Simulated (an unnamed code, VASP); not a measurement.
Two plane-wave programs on Nb2InSe

```xyz
4
Lattice="3.2221 0.0000 0.0000 -1.6111 2.7904 0.0000 0.0000 0.0000 8.4681" Properties=species:S:1:pos:R:3 pbc="T T T"
Nb    1.6111    0.9301    6.0900
Nb    1.6111    0.9301    2.3781
In    0.0000    0.0000    0.0000
Se    0.0000    1.8603    4.2340
```

Change from the starting cell: species swapped into the Mn2SbAs type (P-6m2, No. 187).

Alike in both runs: functional PBE; k mesh 18 × 18 × 6; occupations gaussian, width 0.1 eV; no spin polarisation.

The unnamed code relaxed the structure, and its values are those at the end. VASP's run is a single point on that final structure, the one shown.

|  | VASP | unnamed code |
| --- | --- | --- |
| version | VASP 6.6.1 | unnamed code |
| potentials or method | VASP PAW PBE potentials, release 64 (Nb_sv, In_d, Se) | scalar-relativistic, plane waves, PAW |
| plane-wave cutoff (eV) | 520 | 420 |
| valence electrons in the cell | 45 | 55 |

VASP gave:

- gap on the k mesh at the Fermi level (eV): none
- pressure (GPa): -0.1

Problem. Which values does the unnamed code return?

Solution. gap on the k mesh at the Fermi level (eV): none; pressure (GPa): 0.0.

A gap of «none» marks a metal or a gap that the smearing closes. VASP's potentials hold 45 valence electrons a cell and the unnamed code's 55, so a difference there can come from the potentials and not from the codes.

Time and hardware:

|  | unnamed code | VASP |
| --- | --- | --- |
| wall time | 257 s | not given |
| run on | 1 thread | 1 core |
| processor | Arm Neoverse N1 | AMD EPYC 7R13 (Zen 3) |
| launch command | `dft run input.yaml --threads 1 --pin off --max-ram 2560MiB --backend cpu --events-out ev --progress --plain --runs-dir out` | `mpirun -np 1 vasp_std > vasp.out` |

Each run was timed once on a host shared with other jobs, which can slow it. The unnamed code's time covers its whole relaxation, of 4 steps. The unnamed code was a development build.
